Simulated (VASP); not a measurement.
## NbFe2N3: single point with PBE

The system is NbFe2N3.

```
Nb Fe N
1.0
     2.86931    0.00000    0.00000
     0.00000    4.21393    3.33723
     0.00000   -4.21393    3.33723
Nb Fe N
1 2 3
Direct
  0.50000 0.22439 0.22439
  0.00000 0.25949 0.66608
  0.00000 0.66608 0.25949
  0.00000 0.48152 0.48152
  0.00000 0.37061 0.99687
  0.00000 0.99687 0.37061
```

```
Program                : VASP 6.6.1
Task                   : single point
Functional             : PBE
Potentials or basis    : VASP PAW PBE potentials, release 64 (Nb_sv, Fe_sv, N)
Cutoff                 : 700 eV
k mesh                 : 6 × 4 × 4
Occupations            : gaussian, width 0.1 eV
Spin                   : no spin polarisation
Dipole correction      : no
Further INCAR settings : ALGO = Normal; EDIFF = 1e-06; NBANDS = 39
```

| Property | Result |
| --- | --- |
| Pressure | 0.0 GPa |
| Largest force | 0.175 eV/Å |
| Band gap on the k mesh | zero (bands 30 and 31 overlap by 0.67 eV) |

Forces on the atoms (eV/Å):
```
Nb   0.000  0.000 -0.127
Fe   0.000 -0.173  0.027
Fe   0.000  0.173  0.027
N    0.000  0.000  0.040
N    0.000  0.059  0.017
N    0.000 -0.059  0.017
```

Stress tensor (GPa, compression positive):
```
 0.01  0.00  0.00
 0.00 -0.28  0.00
 0.00  0.00  0.15
```

Levels at points of the mesh, in eV from the Fermi level:
```
           k point  band 27  band 28  band 29  band 30  band 31  band 32  band 33  band 34
(0.00, 0.00, 0.00)    -1.05    -0.73    -0.68    -0.68    -0.22     0.46     0.80     1.49
(0.50, 0.00, 0.00)    -1.11    -0.90    -0.38     0.21     0.83     1.25     1.73     2.12
(0.00, 0.50, 0.00)    -1.23    -0.83    -0.68    -0.20     0.00     0.65     0.71     0.72
(0.50, 0.50, 0.00)    -0.56    -0.14     0.04     0.04     0.72     0.98     1.37     1.54
(0.00, 0.50, 0.50)    -1.72    -1.42    -1.23    -0.42    -0.32     0.27     1.71     1.84
(0.50, 0.50, 0.50)    -0.62    -0.49    -0.39     0.31     0.66     0.96     1.46     2.06
```

Wall time 88 s on 1 thread of Intel(R) Xeon(R) 6975P-C (Granite Rapids) (shared host), peak memory 0.32 GiB.

Caveat: the k points lie up to 0.36 Å⁻¹ apart, too coarse for converged energies and pressures of a metal; the run has no spin polarisation. With open d or f shells a metallic result of PBE can be an artefact of self-interaction; +U or a hybrid may open a gap.
